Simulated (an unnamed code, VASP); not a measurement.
**CoSn3 in VASP and in the unnamed code**

File INCAR:

```
SYSTEM = CoSn3
ALGO     = Fast           ! electronic algorithm
EDIFF    = 1E-6           ! SCF threshold, eV
ENCUT    = 520            ! plane-wave cutoff, eV
GGA      = PS             ! functional
ISIF     = 2              ! what is computed and relaxed
ISMEAR   = 0              ! smearing method
LASPH    = .True.         ! aspherical terms in the spheres
LCHARG   = .True.         ! write CHGCAR
LELF     = .True.         ! ELF
LREAL    = .False.        ! projectors in reciprocal space
LVHAR    = .True.       
LWAVE    = .False.        ! write WAVECAR
NBANDS   = 34             ! bands
NELM     = 100            ! most SCF steps
PREC     = Accurate       ! precision mode
SIGMA    = 0.1            ! smearing width, eV
```

Contents of KPOINTS:

```
k-points
0
Gamma
  10 10 10
  0 0 0
```

POSCAR

```
CoSn3
1.0
    4.5396214365      0.0000000000      0.0000000000
    0.0000000000      4.5396214365      0.0000000000
    0.0000000000      0.0000000000      4.5396214365
Sn Co
3 1
Direct
    0.0000000000      0.5000000000      0.5000000000
    0.5000000000      0.0000000000      0.5000000000
    0.5000000000      0.5000000000      0.0000000000
    0.0000000000      0.0000000000      0.0000000000
```

Input for the unnamed code:

```yaml
crystal:
  lattice:
    - [4.5396214365, 0.0, 0.0]
    - [0.0, 4.5396214365, 0.0]
    - [0.0, 0.0, 4.5396214365]
  atoms:
    - { symbol: Sn, position: [0.0, 0.5, 0.5] }
    - { symbol: Sn, position: [0.5, 0.0, 0.5] }
    - { symbol: Sn, position: [0.5, 0.5, 0.0] }
    - { symbol: Co, position: [0.0, 0.0, 0.0] }
basis:
  ecutwfc: 420
kpoints:
  mp_grid: { grid: [10, 10, 10] }
hamiltonian:
  xc: pbesol
scf:
  occupations: { method: gaussian, width: 0.1 }
  lower_state_search: "off"
output:
  forces: true
  stress: true
  eigenvalues: true
  write_density: true
  write_potential: true
  elf: true
  volumetric_format: npy
```

Alike in both runs: task single point; functional PBEsol; k mesh 10 × 10 × 10; occupations gaussian, width 0.1 eV; no spin polarisation.

```csv
,VASP,unnamed code
version,VASP 6.6.1,unnamed code
potentials or method,"VASP PAW PBE potentials, release 64 (Sn_d, Co)","scalar-relativistic, plane waves, PAW"
plane-wave cutoff (eV),520,420
valence electrons in the cell,51,59
```

|  | VASP | unnamed code | unnamed code less VASP |
| --- | --- | --- | --- |
| gap on the k mesh at the Fermi level (eV) | none | none | - |
| pressure (GPa) | -6.7 | -6.7 | +0.01 |

VASP's potentials were made for PBE, not for PBEsol. A gap of «none» marks a metal or a gap that the smearing closes. The functional is the same, so the differences come from potentials, cutoffs and numerics. VASP's potentials hold 51 valence electrons a cell and the unnamed code's 59, so a difference there can come from the potentials and not from the codes.

Time and hardware:

|  | VASP | unnamed code |
| --- | --- | --- |
| wall time | not given | 11 s |
| run on | 1 core | 1 thread |
| processor | AMD EPYC 9R45 (Zen 5) | Intel Xeon Platinum 8375C (Ice Lake) |
| launch command | `mpirun -np 1 vasp_std > vasp.out` | `dft run input.yaml --threads 1 --pin off --max-ram 2560MiB --backend cpu --events-out ev --progress --plain --runs-dir out` |

Each run was timed once on a shared host, so it is rough. A time includes anything else that the run computed. The unnamed code was a development build.
